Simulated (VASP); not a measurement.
# Si (Fd-3m) in VASP: elastic constants with LDA

Aim: the elastic constants of Si with LDA.

Everything below comes from runs of VASP 6.6.1. Logs are shortened: lines on timing, memory, paths and dates and some standing lists are left out, and cuts for length are marked.

## Step 1: The cell of the first run

It takes space group Fd-3m (No. 227, cubic). Conventional cell: a = 5.444 Å, b = 5.444 Å, c = 5.444 Å, α = 90.00°, β = 90.00°, γ = 90.00°. Within 3.1 Å of Si (site symmetry -43m) lie 4 Si at 2.36 Å.

## Step 2: Elastic constants, LDA

INCAR reads:

```
SYSTEM = Si
  PREC = Accurate
  ENCUT = 500
  EDIFF = 1E-8
  ISMEAR = -1
  SIGMA = 0.05
  LREAL = .FALSE.
  LASPH = .TRUE.
  NELM = 120
  ALGO = Normal
  ISIF = 3
  LWAVE = .FALSE.
  LCHARG = .FALSE.
  IBRION = 6
  NFREE = 2
  POTIM = 0.015
  NSW = 1
  GGA_COMPAT = .FALSE.
```

KPOINTS reads:

```
regular mesh
0
G
  6 6 6
  0 0 0
```

POSCAR reads:

```
Si
1.0
    0.0000000000      2.7218511865      2.7218511865
    2.7218511865      0.0000000000      2.7218511865
    2.7218511865      2.7218511865      0.0000000000
Si
2
Direct
    0.5000000000      0.5000000000      0.5000000000
    0.7500000000      0.7500000000      0.7500000000
```

Potentials or basis: VASP PAW LDA potentials, release 64 (Si).

On the command line:

```sh
cat potpaw_LDA.64/Si/POTCAR > POTCAR
mpirun -np 1 vasp_std > vasp.out
```

OUTCAR:

```text
SYSTEM = Si
   PREC = Accurate
   ENCUT = 500
   EDIFF = 1E-8
   ISMEAR = -1
   LREAL = .FALSE.
   LASPH = .TRUE.
   NELM = 120
   ISIF = 3
   IBRION = 6
   NFREE = 2
   POTIM = 0.015
   NSW = 1

 ion  position               nearest neighbor table
   1  0.500  0.500  0.500-   2 2.36   2 2.36   2 2.36   2 2.36
   2  0.750  0.750  0.750-   1 2.36   1 2.36   1 2.36   1 2.36

  LATTYP: Found a face centered cubic cell.
 ALAT       =     5.4437023730

  Lattice vectors:

 A1 = (   0.0000000000,   2.7218511865,   2.7218511865)
 A2 = (   2.7218511865,   0.0000000000,   2.7218511865)
 A3 = (   2.7218511865,   2.7218511865,   0.0000000000)

Analysis of symmetry for initial positions (statically):
=====================================================================
 Subroutine PRICEL returns:
 Original cell was already a primitive cell.

 Routine SETGRP: Setting up the symmetry group for a
 face centered cubic supercell.

 Subroutine GETGRP returns: Found 48 space group operations
 (whereof 24 operations were pure point group operations)
 out of a pool of 48 trial point group operations.

The static configuration has the point symmetry T_d .
 The point group associated with its full space group is O_h .

Analysis of symmetry for dynamics (positions and initial velocities):
=====================================================================
 Subroutine PRICEL returns:
 Original cell was already a primitive cell.

 Routine SETGRP: Setting up the symmetry group for a
 face centered cubic supercell.

 Subroutine GETGRP returns: Found 48 space group operations
 (whereof 24 operations were pure point group operations)
 out of a pool of 48 trial point group operations.

The dynamic configuration has the point symmetry T_d .
 The point group associated with its full space group is O_h .

 Subroutine INISYM returns: Found 48 space group operations
 (whereof 24 operations are pure point group operations),
[... 589 lines left out ...]
      1      -3.7142      2.00000
      2      -0.9197      2.00000
      3       2.9041      2.00000
      4       3.9750      2.00000
      5       7.6881      0.00000
      6       9.7233      0.00000
      7      10.2469      0.00000
      8      11.9804      0.00000

 [... further k-points ...]

------------------------ aborting loop because EDIFF is reached ----------------------------------------

  FORCE on cell =-STRESS in cart. coord.  units (eV):
  Direction    XX          YY          ZZ          XY          YZ          ZX
  --------------------------------------------------------------------------------------
  -------------------------------------------------------------------------------------
  Total       -0.5098324     -0.5066255     -0.5066255      0.0000000     -0.1325994      0.0000000
  in kB      -20.2541891    -20.1267903    -20.1267903      0.0000000     -5.2677949      0.0000000
  external PRESSURE =     -20.1692566 kB  Pullay stress =       0.0000000 kB
[... 17 lines left out ...]
  FREE ENERGIE OF THE ION-ELECTRON SYSTEM (eV)
  ---------------------------------------------------
  free  energy   TOTEN  =       -11.8867365619 eV

  energy  without entropy=      -11.8866347363  energy(sigma->0) =      -11.88668565

 INTERNAL STRAIN TENSORS FROM STRAINED CELLS
 ============================================

 INTERNAL STRAIN TENSOR FOR ION    1 for displacements in x,y,z  (eV/Angst):
          X           Y           Z          XY          YZ          ZX
  --------------------------------------------------------------------------------
  x    -0.00000     0.00000    -0.00000     0.00000     8.86130     0.00000
  y     0.00000     0.00000    -0.00000     0.00000     0.00000     8.86122
  z    -0.00000     0.00000    -0.00000     8.86128     0.00000     0.00000

 INTERNAL STRAIN TENSORS FROM DISPLACED ATOMS
 ============================================

 INTERNAL STRAIN TENSOR FOR ION    1 for displacements in x,y,z  (eV/Angst):
          X           Y           Z          XY          YZ          ZX
  --------------------------------------------------------------------------------
  x     0.00000     0.00000     0.00000     0.00000     8.84893     0.00000
  y     0.00000     0.00000     0.00000     0.00000     0.00000     8.84893
  z     0.00000     0.00000     0.00000     8.84893     0.00000     0.00000

 INTERNAL STRAIN TENSOR FOR ION    2 for displacements in x,y,z  (eV/Angst):
          X           Y           Z          XY          YZ          ZX
  --------------------------------------------------------------------------------
  x     0.00000     0.00000     0.00000     0.00000    -8.84893     0.00000
  y     0.00000     0.00000     0.00000     0.00000     0.00000    -8.84893
  z     0.00000     0.00000     0.00000    -8.84893     0.00000     0.00000

 Eigenvectors and eigenvalues of the dynamical matrix
 ----------------------------------------------------

   1 f  =   15.053282 THz    94.582558 2PiTHz  502.123424 cm-1    62.255342 meV
             X         Y         Z           dx          dy          dz
      2.721851  2.721851  2.721851     0.000000   -0.707107    0.000000
      4.082777  4.082777  4.082777     0.000000    0.707107    0.000000
[... 21 lines left out ...]
   6 f  =    0.000000 THz     0.000000 2PiTHz    0.000000 cm-1     0.000000 meV
             X         Y         Z           dx          dy          dz
      2.721851  2.721851  2.721851     0.000000    0.000000    0.707107
      4.082777  4.082777  4.082777     0.000000    0.000000    0.707107

--------------------------------------------------------------------------------------------------------

 ELASTIC MODULI CONTR FROM IONIC RELAXATION (kBar)
 Direction    XX          YY          ZZ          XY          YZ          ZX
 --------------------------------------------------------------------------------
 XX           0.0000      0.0000      0.0000      0.0000      0.0000      0.0000
 YY           0.0000      0.0000      0.0000      0.0000      0.0000      0.0000
 ZZ           0.0000      0.0000      0.0000      0.0000      0.0000      0.0000
 XY           0.0000      0.0000      0.0000   -238.9259      0.0000      0.0000
 YZ           0.0000      0.0000      0.0000      0.0000   -238.9259      0.0000
 ZX           0.0000      0.0000      0.0000      0.0000      0.0000   -238.9259
 --------------------------------------------------------------------------------

 TOTAL ELASTIC MODULI (kBar)
 Direction    XX          YY          ZZ          XY          YZ          ZX
 --------------------------------------------------------------------------------
 XX        1541.7440    583.6750    583.6750      0.0000      0.0000     -0.0000
 YY         583.6750   1541.7440    583.6750      0.0000      0.0000      0.0000
 ZZ         583.6750    583.6750   1541.7440     -0.0000      0.0000      0.0000
 XY           0.0000      0.0000     -0.0000    743.3710      0.0000     -0.0000
 YZ           0.0000      0.0000      0.0000      0.0000    743.3710     -0.0000
 ZX          -0.0000      0.0000      0.0000     -0.0000     -0.0000    743.3710
 --------------------------------------------------------------------------------
```

stdout:

```text
POSCAR found type information on POSCAR Si
 POSCAR found :  1 types and       2 ions
 scaLAPACK will be used
 LDA part: xc-table for (Slater(with rela. corr.)+CA(PZ))
 , standard interpolation
 POSCAR, INCAR and KPOINTS ok, starting setup
 FFT: planning ... GRIDC
 FFT: planning ... GRID_SOFT
 FFT: planning ... GRID
 WAVECAR not read
 entering main loop
 Found     1 degrees of freedom:
 Adding 6 more for cell shape distortion
 Finite differences POTIM= 0.01500 DOF=   7
 bond charge predicted
 Finite differences progress:
 bond charge predicted
 Finite differences progress:
 bond charge predicted
 Finite differences progress:
 bond charge predicted
 Finite differences progress:
 bond charge predicted
 Finite differences progress:
 bond charge predicted
 Finite differences progress:
 bond charge predicted
 Finite differences progress:
 bond charge predicted
 Finite differences progress:
 bond charge predicted
 Finite differences progress:
 bond charge predicted
 Finite differences progress:
 bond charge predicted
 Finite differences progress:
 bond charge predicted
 Finite differences progress:
 bond charge predicted
 Finite differences progress:
 bond charge predicted
 Finite differences progress:
```

Wall time 98 s (1 thread of Intel Xeon 8259CL, shared host); peak memory 0.16 GiB.

What came out:

- Elastic constants C11, C12, C44: 152, 56, 74 GPa
- Voigt bulk modulus: 88 GPa
- Highest phonon frequency at Γ: 502 cm⁻¹

Phonon frequencies in cm⁻¹ (negative: imaginary):
```tsv
q point	frequencies
(0.000, 0.000, 0.000)	0 0 0 502 502 502
```

Elastic tensor in Voigt notation (GPa, in the Cartesian axes of the cell as first typed):
```
152  56  56   0   0   0
 56 152  56   0   0   0
 56  56 152   0   0   0
  0   0   0  74   0   0
  0   0   0   0  74   0
  0   0   0   0   0  74
```

Clamped-ion elastic tensor (GPa):
```
152  56  56   0   0   0
 56 152  56   0   0   0
 56  56 152   0   0   0
  0   0   0  98   0   0
  0   0   0   0  98   0
  0   0   0   0   0  98
```

Pressure term: the cell is under a tension of 2.0 GPa (a pressure of −2.0 GPa), the mean of the first three numbers on OUTCAR's first "in kB" line. That line isn't among those quoted here. By convention, VASP's IBRION = 6 tables give the curvature of the energy in logarithmic strain, while the moduli and stability follow from the slopes of stress against strain. In a stressed cell the two differ by the pressure in the nine constants of the upper-left block (C11, C12, …, C33). So 2.0 GPa was taken from those nine, and the others, such as C44, are unchanged. That makes C11 152 GPa in place of 154, and the Voigt bulk modulus 88 GPa in place of 90. The table in the OUTCAR excerpt is as VASP printed it.

Caveat: the cell is under stress, which shifts elastic constants.
